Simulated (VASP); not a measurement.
# Pd (R-3m) in VASP: a series of runs

Runs on Pd. Level: PBEsol. Tasks: relaxation of cell and atoms, single point.

Program: VASP 6.6.1. These are calculated values, not measurements. Logs are shortened: lines on timing, memory, paths and dates and some standing lists are left out, and cuts for length are marked.

## 1. The cell of the first run

It takes space group R-3m (No. 166, trigonal). Conventional cell: a = 3.395 Å, b = 3.395 Å, c = 9.443 Å, α = 90.00°, β = 90.00°, γ = 120.00°. Within 3.0 Å of Pd (site symmetry 3m) lie 6 Pd at 2.27 to 2.80 Å.

## 2. Relaxation of cell and atoms, PBEsol

INCAR reads:

```
PREC     = Accurate       # precision mode
ENCUT    = 600            # plane-wave cutoff, eV
EDIFF    = 1E-6           # SCF threshold, eV
ISMEAR   = 0              # smearing method
SIGMA    = 0.1            # smearing width, eV
LREAL    = False          # projectors in reciprocal space
LASPH    = True           # aspherical terms in the spheres
NELM     = 60             # most SCF steps
ALGO     = Fast           # electronic algorithm
ISIF     = 3              # what is computed and relaxed
LWAVE    = False          # write WAVECAR
LCHARG   = False          # write CHGCAR
GGA      = PS             # functional
IBRION   = 2              # ionic algorithm
NSW      = 90             # ionic steps
EDIFFG   = -0.04          # ionic threshold
```

KPOINTS reads:

```
Automatic mesh
0
Gamma
  6 6 6
```

POSCAR reads:

```
Pd
1.0
    1.6973996701      0.9799941565      3.1476241818
   -1.6973996701      0.9799941565      3.1476241818
    0.0000000000     -1.9599883129      3.1476241818
Pd
2
Direct
    0.2275400000      0.2275400000      0.2275400000
    0.7724600000      0.7724600000      0.7724600000
```

Potentials or basis: VASP PAW PBE potentials, release 64 (Pd).

Command:

```bash
$ cat potpaw_PBE.64/Pd/POTCAR > POTCAR
$ mpirun -np 1 vasp_std > vasp.out
```

OUTCAR:

```text
PREC = Accurate
   ENCUT = 600
   EDIFF = 1E-6
   ISMEAR = 0
   LREAL = False
   LASPH = True
   NELM = 60
   ISIF = 3
   GGA = PS
   IBRION = 2
   NSW = 90
   EDIFFG = -0.04

 ion  position               nearest neighbor table
   1  0.228  0.228  0.228-   2 2.27   2 2.27   2 2.27   2 2.80   2 2.80   2 2.80
   2  0.772  0.772  0.772-   1 2.27   1 2.27   1 2.27   1 2.80   1 2.80   1 2.80

  LATTYP: Found a trigonal (rhomboedric) cell.
 ALAT       =     3.7079768307
 COS(alpha) =     0.5808936906

  Lattice vectors:

 A1 = (   1.6973996701,   0.9799941565,   3.1476241818)
 A2 = (  -1.6973996701,   0.9799941565,   3.1476241818)
 A3 = (   0.0000000000,  -1.9599883129,   3.1476241818)

Analysis of symmetry for initial positions (statically):
=====================================================================
 Subroutine PRICEL returns:
 Original cell was already a primitive cell.

 Routine SETGRP: Setting up the symmetry group for a
 trigonal (rhombohedral) supercell.

 Subroutine GETGRP returns: Found 12 space group operations
 (whereof 12 operations were pure point group operations)
 out of a pool of 12 trial point group operations.

The static configuration has the point symmetry D_3d.

Analysis of symmetry for dynamics (positions and initial velocities):
=====================================================================
 Subroutine PRICEL returns:
 Original cell was already a primitive cell.

 Routine SETGRP: Setting up the symmetry group for a
 trigonal (rhombohedral) supercell.

 Subroutine GETGRP returns: Found 12 space group operations
 (whereof 12 operations were pure point group operations)
 out of a pool of 12 trial point group operations.

The dynamic configuration has the point symmetry D_3d.

 Subroutine INISYM returns: Found 12 space group operations
 (whereof 12 operations are pure point group operations),
 and found     1 'primitive' translations

----------------------------------------------------------------------------------------

                                     Primitive cell

  volume of cell :      31.4153

  direct lattice vectors                    reciprocal lattice vectors
     1.697399670  0.979994156  3.147624182     0.294568220  0.170069041  0.105899979
    -1.697399670  0.979994156  3.147624182    -0.294568220  0.170069041  0.105899979
     0.000000000 -1.959988313  3.147624182     0.000000000 -0.340138083  0.105899979

  length of vectors
     3.707976831  3.707976831  3.707976831     0.356242503  0.356242503  0.356242503

  position of ions in fractional coordinates (direct lattice)
     0.227540000  0.227540000  0.227540000
     0.772460000  0.772460000  0.772460000

  ion indices of the primitive-cell ions
   primitive index   ion index
                 1           1
                 2           2

----------------------------------------------------------------------------------------

 KPOINTS: Automatic mesh

Automatic generation of k-mesh.
 Grid dimensions read from file:
 generate k-points for:    6    6    6

 Generating k-lattice:

  Cartesian coordinates                     Fractional coordinates (reciprocal lattice)
     0.049094703  0.028344840  0.017649996     0.166666667 -0.000000000 -0.000000000
    -0.049094703  0.028344840  0.017649996    -0.000000000  0.166666667 -0.000000000
     0.000000000 -0.056689680  0.017649996     0.000000000  0.000000000  0.166666667

  Length of vectors
     0.059373750  0.059373750  0.059373750

  Shift w.r.t. Gamma in fractional coordinates (k-lattice)
     0.000000000  0.000000000  0.000000000

 Subroutine IBZKPT returns following result:
 ===========================================

 Found     32 irreducible k-points:

 Following reciprocal coordinates:
            Coordinates               Weight
  0.000000  0.000000  0.000000      1.000000
  0.166667  0.000000 -0.000000      6.000000
  0.333333  0.000000  0.000000      6.000000
  0.500000 -0.000000  0.000000      3.000000
  0.166667  0.166667 -0.000000      6.000000
  0.333333  0.166667 -0.000000     12.000000
[... 16 lines left out ...]
  0.500000  0.500000  0.166667      6.000000
 -0.333333  0.500000  0.166667     12.000000
 [... further k-points ...]
   k-points           NKPTS =     32   k-points in BZ     NKDIM =     32   number of bands    NBANDS=     14
   number of dos      NEDOS =    301   number of ions     NIONS =      2
   total plane-waves  NPLWV =  27000
   dimension x,y,z NGX =    30 NGY =   30 NGZ =   30
   dimension x,y,z NGXF=    60 NGYF=   60 NGZF=   60
   ions per type =               2
   NGX,Y,Z   is equivalent  to a cutoff of  13.45, 13.45, 13.45 a.u.
   NGXF,Y,Z  is equivalent  to a cutoff of  26.90, 26.90, 26.90 a.u.
 SYSTEM =  unknown system
   PREC   = accura    normal or accurate (medium, high low for compatibility)
   ISTART =      0    job   : 0-new  1-cont  2-samecut
   ICHARG =      2    charge: 1-file 2-atom 10-const
   ISPIN  =      1    spin polarized calculation?
   LNONCOLLINEAR =      F non collinear calculations
   LSORBIT =      F    spin-orbit coupling
   LASPH  =      T    aspherical Exc in radial PAW
   ENCUT  =  600.0 eV  44.10 Ry    6.64 a.u.   7.41  7.41  7.41*2*pi/ulx,y,z
   NELM   =     60;   NELMIN=  2; NELMDL= -5     # of ELM steps
   EDIFF  = 0.1E-05   stopping-criterion for ELM
   LREAL  =      F    real-space projection
   EDIFFG = -.4E-01   stopping-criterion for IOM
   NSW    =     90    number of steps for IOM
   IBRION =      2    ionic relax: 0-MD 1-quasi-New 2-CG
   NFREE  =      1    steps in history (QN), initial steepest desc. (CG)
   ISIF   =      3    stress and relaxation
   ISYM   =      2    0-nonsym 1-usesym 2-fastsym
   POTIM  = 0.5000    time-step for ionic-motion
   TEBEG  =    0.0;   TEEND  =   0.0 temperature during run
   PSTRESS=    0.0 pullay stress
   NELECT =      20.0000    total number of electrons
   NUPDOWN=      -1.0000    fix difference up-down
   EMIN   =  10.00;   EMAX   =-10.00  energy-range for DOS
   EFERMI =   0.00;   METHOD = LEGACY
   ISMEAR =     0;   SIGMA  =   0.10  broadening in eV -4-tet -1-fermi 0-gaus
   EFERMI_NEDOS =   21; number of points for ismear=-14 and -15
   IALGO  =     68    algorithm
   IMIX   =      4    mixing-type and parameters
     AMIX     =   0.40;   BMIX     =  1.00
     AMIX_MAG =   1.60;   BMIX_MAG =  1.00
  volume/ion in A,a.u.               =      15.71       106.00
  Fermi-wavevector in a.u.,A,eV,Ry     =   1.408329  2.661357 26.985684  1.983392
  Thomas-Fermi vector in A             =   2.530498
   LORBIT       =      0    0 simple, 1 ext, 2 COOP (PROOUT), +10 PAW based schemes
   GGA     = PS    functional components
   LHFCALC =     F    Hartree Fock is set to
   AEXX    =    0.0000 exact exchange contribution
   IVDW    =     0    specifies the selected vdW correction
   LEPSILON=     F    determine dielectric tensor
   LRPA    =     F    only Hartree local field effects (RPA)
 conjugate gradient relaxation of ions
 non-spin polarized calculation
 RMM-DIIS sequential band-by-band and
 Gauss-broadening in eV      SIGMA  =   0.10
  energy-cutoff  :      600.00
  volume of cell :       31.42
 maximum number of plane-waves:      1062
 NGX is ok and might be reduce to    30
   NGX = 15   NGY = 15   NGZ = 15

--------------------------------------- Ionic step        1  -------------------------------------------

 number of electron      20.0000003 magnetization

 Free energy of the ion-electron system (eV)
  ---------------------------------------------------
  ext. energy  EPLUGINS =         0.00000000
  ---------------------------------------------------
  free energy    TOTEN  =        -9.59348508 eV

  energy without entropy =       -9.58229284  energy(sigma->0) =       -9.58788896

------------------------ aborting loop because EDIFF is reached ----------------------------------------

  FORCE on cell =-STRESS in cart. coord.  units (eV):
  Direction    XX          YY          ZZ          XY          YZ          ZX
  --------------------------------------------------------------------------------------
  -------------------------------------------------------------------------------------
  Total        7.0447739      7.0447739      3.6804904     -0.0000000      0.0000000     -0.0000000
  in kB      359.2823808    359.2823808    187.7044396     -0.0000000      0.0000000     -0.0000000
  external PRESSURE =     302.0897337 kB  Pullay stress =       0.0000000 kB
[... 89 lines left out ...]
  FREE ENERGIE OF THE ION-ELECTRON SYSTEM (eV)
  ---------------------------------------------------
  free  energy   TOTEN  =       -10.5492208292 eV

  energy  without entropy=      -10.5355740742  energy(sigma->0) =      -10.54239745

 E-fermi :  10.0067     XC(G=0): -13.5551

 val. band max:       10.0053387063   @ k =   0.0000   0.0000   0.0000
 cond. band min:      10.0122492194   @ k =   0.5000   0.5000   0.0000
 fundamental gap:      0.0069105131
 Fermi energy:        10.0067078289

 k-point     1 :       0.0000    0.0000    0.0000
  band No.  band energies     occupation
      1       2.6281      2.00000
      2       4.5009      2.00000
      3       7.0061      2.00000
      4       7.0061      2.00000
      5       7.0417      2.00000
      6       7.0589      2.00000
      7       7.0589      2.00000
      8       8.7541      2.00000
      9       8.7541      2.00000
     10      10.0053      1.01545
     11      10.0053      1.01545
     12      10.9108      0.00000
     13      17.4718      0.00000
     14      26.6186      0.00000
[... 375 lines left out ...]
 k-point    24 :      -0.3333    0.5000    0.1667
  band No.  band energies     occupation
      1       4.8936      2.00000
      2       5.0743      2.00000
      3       5.2808      2.00000
      4       6.5537      2.00000
      5       7.6338      2.00000
      6       7.7811      2.00000
      7       8.4965      2.00000
      8       9.1449      2.00000
      9      10.0539      0.50423
     10      10.1631      0.02695
     11      13.1224      0.00000
     12      13.9092      0.00000
     13      18.3049      0.00000
     14      20.9662      0.00000

 [... further k-points ...]

[... ionic steps 4 to 40 ...]

--------------------------------------- Ionic step       41  -------------------------------------------

 number of electron      19.9999992 magnetization

------------------------ aborting loop because EDIFF is reached ----------------------------------------

  FORCE on cell =-STRESS in cart. coord.  units (eV):
  Direction    XX          YY          ZZ          XY          YZ          ZX
  --------------------------------------------------------------------------------------
  -------------------------------------------------------------------------------------
  Total       -0.0920525     -0.0920525     -0.3892225     -0.0000000     -0.0000000     -0.0000000
  in kB       -5.0788052     -5.0788052    -21.4745312     -0.0000000     -0.0000000     -0.0000000
  external PRESSURE =     -10.5440472 kB  Pullay stress =       0.0000000 kB
[... 57 lines left out ...]
  energy  without entropy=      -11.9286619588  energy(sigma->0) =      -11.93843560

--------------------------------------- Ionic step       43  -------------------------------------------

 number of electron      19.9999998 magnetization

 Free energy of the ion-electron system (eV)
  ---------------------------------------------------
  ext. energy  EPLUGINS =         0.00000000
  ---------------------------------------------------
  free energy    TOTEN  =       -11.94837227 eV

  energy without entropy =      -11.92919134  energy(sigma->0) =      -11.93878181

 E-fermi :   9.9209     XC(G=0): -13.5255

 val. band max:        9.9109776661   @ k =   0.0000   0.0000   0.0000
 cond. band min:       9.9446461650   @ k =   0.5000   0.5000   0.0000
 fundamental gap:      0.0336684989
 Fermi energy:         9.9209235683

 k-point     1 :       0.0000    0.0000    0.0000
  band No.  band energies     occupation
      1       2.5824      2.00000
      2       4.4548      2.00000
      3       6.9439      2.00000
      4       6.9501      2.00000
      5       6.9501      2.00000
      6       7.0163      2.00000
      7       7.0163      2.00000
      8       8.6799      2.00000
      9       8.6799      2.00000
     10       9.9110      1.11186
     11       9.9110      1.11186
     12      10.7845      0.00000
     13      17.2733      0.00000
     14      26.5824      0.00000
[... 375 lines left out ...]
 k-point    24 :      -0.3333    0.5000    0.1667
  band No.  band energies     occupation
      1       4.8586      2.00000
      2       5.0332      2.00000
      3       5.2336      2.00000
      4       6.5034      2.00000
      5       7.5545      2.00000
      6       7.7234      2.00000
      7       8.4187      2.00000
      8       9.0586      2.00000
      9       9.9646      0.53653
     10      10.0768      0.02753
     11      13.0399      0.00000
     12      13.8156      0.00000
     13      18.2210      0.00000
     14      20.9034      0.00000

 [... further k-points ...]
[... 5 lines left out ...]
  --------------------------------------------------------------------------------------
  -------------------------------------------------------------------------------------
  Total        0.0173195      0.0173195      0.0208255      0.0000000      0.0000000      0.0000000
  in kB        0.9614175      0.9614175      1.1560353      0.0000000      0.0000000      0.0000000
  external PRESSURE =       1.0262901 kB  Pullay stress =       0.0000000 kB
[... 17 lines left out ...]
  FREE ENERGIE OF THE ION-ELECTRON SYSTEM (eV)
  ---------------------------------------------------
  free  energy   TOTEN  =       -11.9483722720 eV

  energy  without entropy=      -11.9291913391  energy(sigma->0) =      -11.93878181

 reached required accuracy - stopping structural energy minimisation
```

It took 18 min on 1 thread of AMD EPYC 7R13 (Zen 3), shared host; peak memory 0.15 GiB.

Results:

```
Free energy                            : -11.9484 eV
Relaxed volume                         : 14.43 Å³/atom
Relaxed cell                           : a = 4.757 Å, b = 4.757 Å, c = 4.757 Å, α = 33.28°, β = 33.28°, γ = 33.28°
Space group after relaxing (to 0.05 Å) : Fm-3m (No. 225)
Energy gained by relaxing              : 1177.4 meV/atom
Ionic steps                            : 43
Pressure after relaxing                : 0.1 GPa
Band gap on the k mesh                 : zero (band 10 reaches 10.25 eV, above the bottom of band 11 at 8.86 eV)
```

Step by step:
```tsv
step	energy change (eV)	largest force (eV/Å)	pressure (GPa)	volume (Å³)
1	0.0000	5.6912	30.21	31.42
3	-0.9557	0.9134	-10.08	37.20
5	-0.9679	1.2570	-7.14	36.34
7	-1.1701	0.4124	3.51	32.86
9	-1.1883	0.0689	0.43	33.44
11	-1.1975	0.0862	-2.22	33.92
13	-1.1996	0.2729	-5.11	34.51
15	-1.2056	0.3106	-5.43	34.56
17	-1.2465	0.4899	-6.85	34.73
19	-1.4487	1.1435	-12.90	34.96
21	-1.5850	1.4989	-15.02	34.61
23	-1.6105	1.5023	-15.23	34.57
25	-1.6253	1.5347	-14.95	34.47
27	-1.6940	1.6487	-13.80	33.90
29	-1.9518	2.1431	-6.65	31.41
31	-2.1649	2.0963	10.95	28.03
33	-2.3161	0.5195	7.02	28.09
35	-2.3444	0.2607	-0.66	29.05
37	-2.3482	0.3735	1.41	28.72
39	-2.3533	0.0816	0.05	28.89
41	-2.3535	0.0230	-1.05	29.04
43	-2.3549	0.0005	0.10	28.86
```

Final structure:
```yaml
crystal:
  lattice:
    - [1.36226, 0.78650, 4.48974]
    - [-1.36226, 0.78650, 4.48974]
    - [0.00000, -1.57301, 4.48974]
  atoms:
    - { symbol: Pd, position: [0.25001, 0.25001, 0.25001] }
    - { symbol: Pd, position: [0.74999, 0.74999, 0.74999] }
```

Levels at points of the mesh, in eV from the Fermi level:
```
           k point  band 8  band 9  band 10  band 11  band 12  band 13
(0.00, 0.00, 0.00)   -1.24   -1.24    -0.01    -0.01     0.86     7.35
(0.50, 0.00, 0.00)   -1.62    0.11     0.11     3.78     3.78     9.35
(0.50, 0.50, 0.00)    0.02    0.32     0.33     0.97     3.32     7.53
(0.50, 0.50, 0.50)   -2.64   -1.06    -1.06    -1.06    -1.06    14.51
```

Caveat: the k points lie up to 0.45 Å⁻¹ apart in the final cell; the PAW data sets were made with another functional, which shifts forces and pressure a little.

(Part 1 of 2 ends here.)
